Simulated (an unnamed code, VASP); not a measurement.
**Y in VASP and in the unnamed code**

```
Y
1.0
     0.00000    2.85253    2.85253
     2.85253    0.00000    2.85253
     2.85253    2.85253    0.00000
Y
2
Direct
  0.87500 0.87500 0.87500
  0.12500 0.12500 0.12500
```

Change from the starting cell: volume scaled by 0.52, LAPW.

Alike in both runs: task single point; functional PBE; k mesh 11 × 11 × 11; occupations fermi-dirac, width 0.1 eV; no spin polarisation.

|  | VASP | unnamed code |
| --- | --- | --- |
| version | VASP 6.6.1 | unnamed code |
| potentials or method | VASP PAW PBE potentials, release 64 (Y_sv), cutoff 520 eV | all-electron LAPW, scalar-relativistic |

|  | VASP | unnamed code | unnamed code less VASP |
| --- | --- | --- | --- |
| pressure (GPa) | 20.6 | 20.5 | -0.12 |

The unnamed code ran all-electron here, and VASP with PAW potentials.

Time and hardware:

- unnamed code: 23 s of wall time on 1 thread of an Arm Neoverse V1, started by `dft run input.yaml --threads 1 --pin off --max-ram 2048MiB --backend cpu --events-out ev --progress --plain --runs-dir out`.

Each run was timed once on a host shared with other jobs, which can slow it. A run may also have computed things that aren't shown. The unnamed code was a development build. These times show the scale of the cost.
